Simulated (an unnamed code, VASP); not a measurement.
**One calculation of Zn, two programs**

INCAR

```
SYSTEM = Zn
AGGAC = 1.0
AGGAX = 1.0
ALDAC = 0.0
ALDAX = 1.0
ALGO = Normal
EDIFF = 1E-6
EDIFFG = -0.01
ENCUT = 600
GGA = B5
IBRION = 2
ISIF = 3
ISMEAR = -1
LASPH = .True.
LCHARG = .False.
LREAL = .False.
LWAVE = .False.
NELM = 60
NSW = 60
PREC = Accurate
SIGMA = 0.05
```

The input KPOINTS:

```
k-points
0
Gamma
  11 11 6
  0 0 0
```

Contents of POSCAR:

```
Zn
1.0
    2.6700000000      0.0000000000      0.0000000000
   -1.3350000000      2.3122878281      0.0000000000
    0.0000000000      0.0000000000      4.9660000000
Zn
2
Direct
    0.6666666667      0.3333333333      0.7500000000
    0.3333333333      0.6666666667      0.2500000000
```

The input input.yaml:

```yaml
crystal:
  lattice:
    - [2.67, 0.0, 0.0]
    - [-1.335, 2.3122878281, 0.0]
    - [0.0, 0.0, 4.966]
  atoms:
    - { symbol: Zn, position: [0.6666666667, 0.3333333333, 0.75] }
    - { symbol: Zn, position: [0.3333333333, 0.6666666667, 0.25] }
hamiltonian:
  xc: blyp
  pseudopotentials: { kind: paw }
kpoints:
  mp_grid: { grid: [11, 11, 6] }
scf:
  occupations: { method: fermi_dirac, width: 0.05 }
output:
  forces: true
  stress: true
  eigenvalues: true
relax:
  f_tol: 0.01
  max_steps: 40
  cell: { stress_tol: 0.05 }
```

Alike in both runs: task relaxation of cell and atoms; functional BLYP; k mesh 11 × 11 × 6; occupations fermi-dirac, width 0.05 eV; no spin polarisation.

|  | VASP | unnamed code |
| --- | --- | --- |
| version | VASP 6.6.1 | unnamed code |
| potentials or method | VASP PAW PBE potentials, release 64 (Zn) | unnamed-code PAW |
| plane-wave cutoff (eV) | 600 | 420 |
| valence electrons in the cell | 24 | 24 |

The unnamed code gave:

* gap on the k mesh at the Fermi level, each at its own relaxed structure (eV): none
* relaxed volume (Å³/atom): 18.42
* relaxed length of the cell vector where the two differ most in proportion (Å): 6.189

Q: Estimate VASP's values.

A: gap on the k mesh at the Fermi level, each at its own relaxed structure (eV): none; relaxed volume (Å³/atom): 18.39; relaxed length of the cell vector where the two differ most in proportion (Å): 6.155.

VASP's potentials were made for PBE, not for BLYP. A gap of «none» marks a metal or a gap that the smearing closes.

Noted on VASP's run: the volume moved by over 15 %. Noted on the unnamed code's run: the volume moved by over 15 %; the plane-wave basis is chosen anew once the cell has moved, so the energies of steps on either side of that aren't comparable.

Time and hardware:

- unnamed code: 14 s of wall time on 2 threads of an Intel Xeon Platinum 8375C (Ice Lake), started by `dft run input.yaml --threads 2 --pin off --max-ram 5632MiB --backend cpu --events-out ev --progress --plain --runs-dir out`.

Each time is that of a single run on a host shared with other jobs, which can slow it. The unnamed code's time covers its whole relaxation, of 15 steps. The unnamed code was a development build. These times show the scale of the cost.
